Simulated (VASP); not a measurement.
# NiO (R-3m) in VASP: further runs

Aim: see how the results for NiO move with the level of theory and the settings. Levels: PBE, r2SCAN. Tasks: single point, relaxation of cell and atoms.

Program: VASP 6.6.1. These are calculated values, not measurements. Logs are shortened: lines on timing, memory, paths and dates and some standing lists are left out, and cuts for length are marked.

### 1 The cell of the first run

The typed cell holds 2 atoms: a = 2.983 Å, b = 2.983 Å, c = 2.983 Å, α = 60.02°, β = 60.02°, γ = 60.02°.

### 2 Single point, PBE, collinear spin, ferromagnetic start

INCAR reads:

```
PREC     = Accurate       # precision mode
ENCUT    = 520            # plane-wave cutoff, eV
EDIFF    = 1E-6           # SCF threshold, eV
ISMEAR   = 0              # smearing method
SIGMA    = 0.05           # smearing width, eV
LREAL    = F              # projectors in reciprocal space
LASPH    = T              # aspherical terms in the spheres
NELM     = 150            # most SCF steps
ALGO     = Normal         # electronic algorithm
ISIF     = 2              # what is computed and relaxed
LWAVE    = F              # write WAVECAR
LCHARG   = F              # write CHGCAR
ISPIN    = 2              # spin polarisation
MAGMOM   = 2 0            # initial moments
LORBIT   = 11             # projections on sites
LMAXMIX  = 4              # l up to which the mixer works
GGA      = PE             # functional
NBANDS   = 19             # bands
```

KPOINTS reads:

```
regular mesh
0
Gamma
  8 8 8
```

POSCAR reads:

```
NiO
1.0
    1.4919913256      0.8614015935      2.4354419889
   -1.4919913256      0.8614015935      2.4354419889
    0.0000000000     -1.7228031870      2.4354419889
Ni O
1 1
Direct
    1.0000000000      0.0000000000      0.0000000000
    0.5000000000      0.5000000000      0.5000000000
```

Potentials or basis: VASP PAW PBE potentials, release 64 (Ni, O).

Command:

```bash
cat potpaw_PBE.64/Ni/POTCAR potpaw_PBE.64/O/POTCAR > POTCAR
mpirun -np 1 vasp_std > vasp.out
```

OUTCAR:

```text
PREC = Accurate
   ENCUT = 520
   EDIFF = 1E-6
   ISMEAR = 0
   LREAL = F
   LASPH = T
   NELM = 150
   ISIF = 2
   ISPIN = 2
   LORBIT = 11
   GGA = PE

 ion  position               nearest neighbor table
   1  0.000  0.000  0.000-   2 2.11   2 2.11   2 2.11   2 2.11   2 2.11   2 2.11
   2  0.500  0.500  0.500-   1 2.11   1 2.11   1 2.11   1 2.11   1 2.11   1 2.11

  LATTYP: Found a trigonal (rhomboedric) cell.
 ALAT       =     2.9831909933
 COS(alpha) =     0.4997345919

  Lattice vectors:

 A1 = (   1.4919913256,   0.8614015935,   2.4354419889)
 A2 = (  -1.4919913256,   0.8614015935,   2.4354419889)
 A3 = (   0.0000000000,  -1.7228031870,   2.4354419889)

Analysis of symmetry for initial positions (statically):
=====================================================================
 Subroutine PRICEL returns:
 Original cell was already a primitive cell.

 Routine SETGRP: Setting up the symmetry group for a
 trigonal (rhombohedral) supercell.

 Subroutine GETGRP returns: Found 12 space group operations
 (whereof 12 operations were pure point group operations)
 out of a pool of 12 trial point group operations.

The static configuration has the point symmetry D_3d.

Analysis of symmetry for dynamics (positions and initial velocities):
=====================================================================
 Subroutine PRICEL returns:
 Original cell was already a primitive cell.

 Routine SETGRP: Setting up the symmetry group for a
 trigonal (rhombohedral) supercell.

 Subroutine GETGRP returns: Found 12 space group operations
 (whereof 12 operations were pure point group operations)
 out of a pool of 12 trial point group operations.

The dynamic configuration has the point symmetry D_3d.

Analysis of structural, dynamic, and magnetic symmetry:
=====================================================================
 Subroutine PRICEL returns:
 Original cell was already a primitive cell.

 Routine SETGRP: Setting up the symmetry group for a
 trigonal (rhombohedral) supercell.

 Subroutine GETGRP returns: Found 12 space group operations
 (whereof 12 operations were pure point group operations)
 out of a pool of 12 trial point group operations.

The overall configuration has the point symmetry D_3d.

 Subroutine INISYM returns: Found 12 space group operations
 (whereof 12 operations are pure point group operations),
 and found     1 'primitive' translations

[... 115 lines left out ...]
  volume/ion in A,a.u.               =       9.39        63.37
  Fermi-wavevector in a.u.,A,eV,Ry     =   1.551962  2.932783 32.770814  2.408587
  Thomas-Fermi vector in A             =   2.656406
   LORBIT       =     11    0 simple, 1 ext, 2 COOP (PROOUT), +10 PAW based schemes
   GGA     = PE    functional components
   LHFCALC =     F    Hartree Fock is set to
   AEXX    =    0.0000 exact exchange contribution
   IVDW    =     0    specifies the selected vdW correction
   LEPSILON=     F    determine dielectric tensor
   LRPA    =     F    only Hartree local field effects (RPA)
 spin polarized calculation
 Gauss-broadening in eV      SIGMA  =   0.05
  energy-cutoff  :      520.00
  volume of cell :       18.78
 maximum number of plane-waves:       531
 NGX is ok and might be reduce to    24
   NGX = 11   NGY = 11   NGZ = 11

 number of electron      16.0000015 magnetization       1.8491320

 Free energy of the ion-electron system (eV)
  ---------------------------------------------------
  ext. energy  EPLUGINS =         0.00000000
  ---------------------------------------------------
  free energy    TOTEN  =       -11.48219325 eV

  energy without entropy =      -11.48136891  energy(sigma->0) =      -11.48178108

 E-fermi :   7.4902     XC(G=0): -12.5005

 val. band max:        7.3702037778   @ k =   0.3750   0.3750   0.3750
 cond. band min:       7.4974317257   @ k =  -0.2500   0.2500   0.0000
 fundamental gap:      0.1272279479
 Fermi energy:         7.4901990717

 spin component 1

 k-point     1 :       0.0000    0.0000    0.0000
  band No.  band energies     occupation
      1     -12.6145      1.00000
      2       4.2728      1.00000
      3       4.2728      1.00000
      4       4.5998      1.00000
      5       4.5998      1.00000
      6       4.6024      1.00000
[... 517 lines left out ...]
     18      36.8614      0.00000
     19      38.9000      0.00000

 [... further k-points ...]

 spin component 2

 k-point     1 :       0.0000    0.0000    0.0000
  band No.  band energies     occupation
      1     -12.1346      1.00000
      2       5.1529      1.00000
      3       5.1529      1.00000
      4       5.1557      1.00000
      5       5.6655      1.00000
      6       5.6655      1.00000
[... 517 lines left out ...]
     18      37.2144      0.00000
     19      39.4953      0.00000

 [... further k-points ...]

------------------------ aborting loop because EDIFF is reached ----------------------------------------

  FORCE on cell =-STRESS in cart. coord.  units (eV):
  Direction    XX          YY          ZZ          XY          YZ          ZX
  --------------------------------------------------------------------------------------
  -------------------------------------------------------------------------------------
  Total       -0.0198905     -0.0198905     -0.0146887      0.0000000      0.0000000      0.0000000
  in kB       -1.6968946     -1.6968946     -1.2531249      0.0000000      0.0000000      0.0000000
  external PRESSURE =      -1.5489714 kB  Pullay stress =       0.0000000 kB

 VOLUME and BASIS-vectors are now :
 -----------------------------------------------------------------------------
  energy-cutoff  :      520.00
  volume of cell :       18.78
      direct lattice vectors                 reciprocal lattice vectors
     1.491991326  0.861401594  2.435441989     0.335122592  0.193483119  0.136867696
    -1.491991326  0.861401594  2.435441989    -0.335122592  0.193483119  0.136867696
     0.000000000 -1.722803187  2.435441989     0.000000000 -0.386966237  0.136867696

 POSITION                                       TOTAL-FORCE (eV/Angst)
 -----------------------------------------------------------------------------------
      0.00000      0.00000      0.00000        -0.000000     -0.000000      0.000000
      0.00000      0.00000      3.65316         0.000000      0.000000      0.000000
 -----------------------------------------------------------------------------------
    total drift:                               -0.000000      0.000000     -0.000000

  FREE ENERGIE OF THE ION-ELECTRON SYSTEM (eV)
  ---------------------------------------------------
  free  energy   TOTEN  =       -11.4821932543 eV

  energy  without entropy=      -11.4813689107  energy(sigma->0) =      -11.48178108

 total charge

# of ion       s       p       d       tot
------------------------------------------
    1        0.323   0.383   8.218   8.925
    2        1.556   3.412   0.000   4.968
--------------------------------------------------
tot          1.879   3.795   8.218  13.893

 magnetization (x)

# of ion       s       p       d       tot
------------------------------------------
    1        0.011   0.015   1.482   1.508
    2        0.028   0.266   0.000   0.294
--------------------------------------------------
tot          0.038   0.281   1.482   1.801
```

stdout:

```text
POSCAR found type information on POSCAR NiO
 POSCAR found :  2 types and       2 ions
 scaLAPACK will be used
 LDA part: xc-table for (Slater+PW92), standard interpolation
 POSCAR, INCAR and KPOINTS ok, starting setup
 FFT: planning ... GRIDC
 FFT: planning ... GRID_SOFT
 FFT: planning ... GRID
 WAVECAR not read
 entering main loop
```

Run time: 86 s. Hardware: 1 thread of Intel Xeon 8259CL, shared host; peak memory 0.17 GiB.

What came out:

- Free energy: -11.4822 eV
- Pressure: -0.2 GPa
- Net moment: 1.85 μB per cell
- Site moments: Ni +1.51; O +0.29 μB
- Valence electrons inside the program's atomic spheres: Ni 8.93; O 4.97

Caveat: a cell with one magnetic atom can't hold antiferromagnetic order, which such compounds often take; semilocal functionals often make such compounds metallic where correlation or magnetic order opens a gap, which also shifts bond lengths. With open d or f shells a metallic result of PBE can be an artefact of self-interaction; +U or a hybrid may open a gap.

### 3 Single point, r2SCAN

This run uses another cell than the first one, of 9.19 Å³/atom.

POSCAR reads:

```
NiO
1.0
    1.4811024619      0.8551149051      2.4176676255
   -1.4811024619      0.8551149051      2.4176676255
    0.0000000000     -1.7102298101      2.4176676255
Ni O
1 1
Direct
    1.0000000000      0.0000000000      0.0000000000
    0.5000000000      0.5000000000      0.5000000000
```

INCAR.step1 reads:

```
ALGO     = Normal         # electronic algorithm
EDIFF    = 1E-4           # SCF threshold, eV
ENCUT    = 520            # plane-wave cutoff, eV
GGA      = PE             # functional
ISMEAR   = 0              # smearing method
LASPH    = True           # aspherical terms in the spheres
LCHARG   = False          # write CHGCAR
LREAL    = False          # projectors in reciprocal space
LWAVE    = True           # write WAVECAR
NBANDS   = 15             # bands
NELM     = 80             # most SCF steps
PREC     = Accurate       # precision mode
SIGMA    = 0.05           # smearing width, eV
```

INCAR.step2 reads:

```
ALGO     = Normal         # electronic algorithm
EDIFF    = 1E-7           # SCF threshold, eV
ENCUT    = 520            # plane-wave cutoff, eV
ISIF     = 2              # what is computed and relaxed
ISMEAR   = 0              # smearing method
ISTART   = 1            
LASPH    = True           # aspherical terms in the spheres
LCHARG   = False          # write CHGCAR
LMIXTAU  = True         
LREAL    = False          # projectors in reciprocal space
LWAVE    = False          # write WAVECAR
METAGGA  = R2SCAN         # meta-GGA
NBANDS   = 15             # bands
NELM     = 80             # most SCF steps
PREC     = Accurate       # precision mode
SIGMA    = 0.05           # smearing width, eV
```

KPOINTS reads:

```
k-points
0
Gamma
  14 14 14
```

Potentials or basis: VASP PAW PBE potentials, release 64 (Ni, O).

Command:

```bash
cat potpaw_PBE.64/Ni/POTCAR potpaw_PBE.64/O/POTCAR > POTCAR
cp INCAR.step1 INCAR
mpirun -np 1 vasp_std > vasp.out
cp INCAR.step2 INCAR
mpirun -np 1 vasp_std > vasp.out
```

It took 5.8 min on 1 thread of Intel Xeon 8259CL, shared host; peak memory 0.22 GiB.

The run converged. Its results:

```
Free energy            : -19.2372 eV
Pressure               : -11.4 GPa
Band gap on the k mesh : zero (bands 8 and 9 overlap by 2.78 eV)
```

Levels at points of the mesh, in eV from the Fermi level:
```tsv
k point	band 4	band 5	band 6	band 7	band 8	band 9	band 10	band 11	band 12	band 13
(0.00, 0.00, 0.00)	-3.33	-2.18	-2.18	-2.17	-1.46	-1.46	2.01	18.57	19.62	19.62
(0.50, 0.00, 0.00)	-5.62	-1.37	-1.37	-1.00	1.33	1.33	6.17	10.70	14.84	14.85
(0.50, 0.50, 0.00)	-4.61	-3.07	-1.15	-1.15	-1.07	-0.57	6.90	11.28	12.85	17.59
(0.50, 0.50, 0.50)	-5.62	-1.37	-1.37	-1.00	1.33	1.33	6.17	10.71	14.84	14.84
```

Caveat: the cell stands under tension; the PAW data sets were made with another functional, which shifts forces and pressure a little; the run has no spin polarisation; semilocal functionals often make such compounds metallic where correlation or magnetic order opens a gap, which also shifts bond lengths.

### 4 Relaxation of cell and atoms, PBE, collinear spin, ferromagnetic start

This run uses another cell than the first one, of 8.35 Å³/atom.

INCAR reads:

```
SYSTEM = NiO
PREC = Accurate ; ENCUT = 600
EDIFF = 1E-6 ; ISMEAR = 0
SIGMA = 0.05 ; LREAL = .FALSE.
LASPH = .TRUE. ; NELM = 150
ALGO = Normal ; ISIF = 3
LWAVE = .FALSE. ; LCHARG = .FALSE.
ISPIN = 2 ; MAGMOM = 2 0
LORBIT = 11 ; LMAXMIX = 4
GGA = PE ; IBRION = 2
NSW = 80 ; EDIFFG = -0.03
```

KPOINTS reads:

```
regular mesh
0
G
  8 8 8
  0 0 0
```

POSCAR reads:

```
NiO
1.0
    1.4381403700      0.8303107300      2.3308059600
   -1.4381403700      0.8303107300      2.3308059600
    0.0000000000     -1.6606214600      2.3308059600
Ni O
1 1
Direct
    1.0000000000      0.0000000000      0.0000000000
    0.5000000000      0.5000000000      0.5000000000
```

Command:

```bash
cat potpaw_PBE.64/Ni/POTCAR potpaw_PBE.64/O/POTCAR > POTCAR
mpirun -np 1 vasp_std > vasp.out
```

It took 4.5 min on 1 thread of Intel Xeon 8259CL, shared host; peak memory 0.18 GiB.

It converged, with:

| Property | Result |
| --- | --- |
| Free energy | -11.3600 eV |
| Relaxed volume | 9.02 Å³/atom |
| Relaxed cell | a = 2.937 Å, b = 2.937 Å, c = 2.937 Å, α = 60.30°, β = 60.30°, γ = 60.30° |
| Space group after relaxing (to 0.1 Å) | Fm-3m (No. 225) |
| Energy gained by relaxing | 7.9 meV/atom |
| Ionic steps | 5 |
| Pressure after relaxing | 0.1 GPa |
| Band gap on the k mesh | zero (filled and empty bands overlap) |
| Net moment | 0.00 μB per cell |
| Valence electrons inside the program's atomic spheres | Ni 9.07; O 4.94 |

Stress tensor (GPa, compression positive):
```
-0.07  0.00  0.00
 0.00 -0.07  0.00
 0.00  0.00  0.44
```

Step by step:
| step | energy change (eV) | largest force (eV/Å) | pressure (GPa) | volume (Å³) |
| --- | --- | --- | --- | --- |
| 1 | 0.0000 | 0.0000 | 21.02 | 16.70 |
| 2 | 0.0479 | 0.0000 | -13.21 | 19.49 |
| 3 | -0.0107 | 0.0000 | 4.49 | 17.67 |
| 4 | -0.0158 | 0.0000 | -0.59 | 18.09 |
| 5 | -0.0159 | 0.0000 | 0.10 | 18.04 |

Final structure:
```
Ni O
1.0
     1.47525    0.85173    2.39287
    -1.47525    0.85173    2.39287
     0.00000   -1.70347    2.39287
Ni O
1 1
Cartesian
  0.0000 0.0000 0.0000
  0.0000 0.0000 3.5893
```

Levels at points of the mesh, in eV from the Fermi level:
Spin up:
```tsv
k point	band 6	band 7	band 8	band 9	band 10	band 11
(0.00, 0.00, 0.00)	-1.97	-1.95	-1.63	-1.63	1.62	17.81
(0.50, 0.00, 0.00)	-1.12	-0.76	1.22	1.23	5.63	10.06
(0.50, 0.50, 0.00)	-1.24	-0.86	-0.86	-0.70	6.42	10.54
(0.50, 0.50, 0.50)	-1.12	-0.74	1.24	1.24	5.57	10.16
```
Spin down:
| k point | band 4 | band 5 | band 6 | band 7 | band 8 | band 9 | band 10 | band 11 | band 12 | band 13 |
| --- | --- | --- | --- | --- | --- | --- | --- | --- | --- | --- |
| (0.00, 0.00, 0.00) | -3.19 | -1.97 | -1.97 | -1.95 | -1.63 | -1.63 | 1.62 | 17.81 | 19.04 | 19.04 |
| (0.50, 0.00, 0.00) | -5.52 | -1.14 | -1.12 | -0.76 | 1.22 | 1.23 | 5.63 | 10.06 | 14.18 | 14.28 |
| (0.50, 0.50, 0.00) | -4.48 | -2.95 | -1.24 | -0.86 | -0.86 | -0.70 | 6.42 | 10.54 | 12.45 | 16.72 |
| (0.50, 0.50, 0.50) | -5.58 | -1.12 | -1.12 | -0.74 | 1.24 | 1.24 | 5.57 | 10.16 | 14.10 | 14.10 |

Caveat: the moments typed at the start vanished in this run; semilocal functionals often make such compounds metallic where correlation or magnetic order opens a gap, which also shifts bond lengths.

### 5 Single point, r2SCAN, collinear spin, ferromagnetic start (9.11 Å³/atom)

This run uses another cell than the first one, of 9.11 Å³/atom.

POSCAR reads:

```
NiO
1.0
    1.4769312960      0.8527066813      2.4108588509
   -1.4769312960      0.8527066813      2.4108588509
    0.0000000000     -1.7054133626      2.4108588509
Ni O
1 1
Direct
    1.0000000000      0.0000000000      0.0000000000
    0.5000000000      0.5000000000      0.5000000000
```

INCAR.step1 reads:

```
SYSTEM = NiO
PREC     = Accurate       ! precision mode
ENCUT    = 520            ! plane-wave cutoff, eV
ISMEAR   = 0              ! smearing method
SIGMA    = 0.05           ! smearing width, eV
LREAL    = .False.        ! projectors in reciprocal space
LASPH    = .True.         ! aspherical terms in the spheres
NELM     = 150            ! most SCF steps
ISPIN    = 2              ! spin polarisation
MAGMOM   = 1.84 0         ! initial moments
LMAXMIX  = 4              ! l up to which the mixer works
NBANDS   = 19             ! bands
GGA      = PE             ! functional
ALGO     = Normal         ! electronic algorithm
EDIFF    = 1E-4           ! SCF threshold, eV
LWAVE    = .True.         ! write WAVECAR
LCHARG   = .False.        ! write CHGCAR
```

INCAR.step2 reads:

```
SYSTEM = NiO
PREC     = Accurate       ! precision mode
ENCUT    = 520            ! plane-wave cutoff, eV
EDIFF    = 1E-6           ! SCF threshold, eV
ISMEAR   = 0              ! smearing method
SIGMA    = 0.05           ! smearing width, eV
LREAL    = .False.        ! projectors in reciprocal space
LASPH    = .True.         ! aspherical terms in the spheres
NELM     = 150            ! most SCF steps
ALGO     = Normal         ! electronic algorithm
ISIF     = 2              ! what is computed and relaxed
LWAVE    = .False.        ! write WAVECAR
LCHARG   = .False.        ! write CHGCAR
ISPIN    = 2              ! spin polarisation
MAGMOM   = 1.84 0         ! initial moments
LORBIT   = 11             ! projections on sites
LMAXMIX  = 4              ! l up to which the mixer works
METAGGA  = R2SCAN         ! meta-GGA
LMIXTAU  = .True.       
NBANDS   = 19             ! bands
ISTART   = 1
```

KPOINTS reads:

```
regular mesh
0
Gamma
  14 14 14
  0 0 0
```

Command:

```bash
cat potpaw_PBE.64/Ni/POTCAR potpaw_PBE.64/O/POTCAR > POTCAR
cp INCAR.step1 INCAR
mpirun -np 1 vasp_std > vasp.out
cp INCAR.step2 INCAR
mpirun -np 1 vasp_std > vasp.out
```

Run time: 11 min. Hardware: 1 thread of Intel Xeon 8259CL, shared host; peak memory 0.28 GiB.

The run converged. Its results:

- Free energy: -20.1096 eV
- Pressure: 2.0 GPa
- Band gap on the k mesh: 0.71 eV (least direct gap 1.62 eV)
- Net moment: 2.00 μB per cell
- Site moments: Ni +1.69; O +0.28 μB
- Valence electrons inside the program's atomic spheres: Ni 8.93; O 5.05

Levels at points of the mesh, in eV from the valence-band top:
Spin up:
```
           k point  band 5  band 6  band 7  band 8  band 9  band 10  band 11  band 12  band 13  band 14
(0.00, 0.00, 0.00)   -3.10   -3.10   -2.80   -2.80   -2.80     2.19    18.82    19.67    19.67    19.68
(0.50, 0.00, 0.00)   -2.51   -2.51   -1.83    0.00    0.00     6.35    10.94    14.89    14.89    22.18
(0.50, 0.50, 0.00)   -3.88   -3.69   -3.12   -2.18   -2.18     6.81    11.65    12.77    17.77    17.77
(0.50, 0.50, 0.50)   -2.51   -2.51   -1.83    0.00    0.00     6.35    10.94    14.88    14.88    22.18
```
Spin down:
```tsv
k point	band 3	band 4	band 5	band 6	band 7	band 8	band 9	band 10	band 11	band 12
(0.00, 0.00, 0.00)	-2.22	-2.22	-2.12	-2.12	-2.11	0.71	0.71	2.75	18.91	20.00
(0.50, 0.00, 0.00)	-4.43	-4.42	-1.27	-1.27	-0.89	3.50	3.50	6.65	11.76	15.30
(0.50, 0.50, 0.00)	-3.55	-3.55	-3.10	-1.21	-1.21	1.18	1.74	7.45	12.26	13.13
(0.50, 0.50, 0.50)	-4.43	-4.43	-1.27	-1.27	-0.89	3.50	3.50	6.65	11.77	15.29
```

Caveat: semilocal functionals underestimate gaps, and a narrow one can read as zero; the PAW data sets were made with another functional, which shifts forces and pressure a little; a cell with one magnetic atom can't hold antiferromagnetic order, which such compounds often take.

### 6 Summary

| level | spin | cell | k mesh | gap on the mesh (eV) | pressure (GPa) | moment (μB) |
| --- | --- | --- | --- | --- | --- | --- |
| PBE | collinear, ferromagnetic start | a = 2.983 Å, angles 60.0°, 2 atoms | 8 × 8 × 8 | none | -0.2 | 1.85 |
| r2SCAN | off | a = 2.961 Å, angles 60.0°, 2 atoms | 14 × 14 × 14 | none | -11.4 | - |
| r2SCAN | collinear, ferromagnetic start | a = 2.953 Å, angles 60.0°, 2 atoms | 14 × 14 × 14 | 0.71 | 2.0 | 2.00 |

Alike in all rows: task single point; potentials or basis VASP PAW PBE potentials, release 64 (Ni, O); cutoff (eV) 520; smearing gaussian 0.05 eV.

Caveats: a cell with one magnetic atom can't hold antiferromagnetic order, which such compounds often take (at least some runs); semilocal functionals often make such compounds metallic where correlation or magnetic order opens a gap, which also shifts bond lengths (at least some runs); the PAW data sets were made with another functional, which shifts forces and pressure a little (at least some runs); the cell stands under tension (at least some runs); semilocal functionals underestimate gaps, and a narrow one can read as zero (at least some runs).

Total energies depend on the potentials used, so only differences within one code and one set of settings carry meaning.

The gap in the log of VASP goes by the Fermi energy; the results here count the filled bands.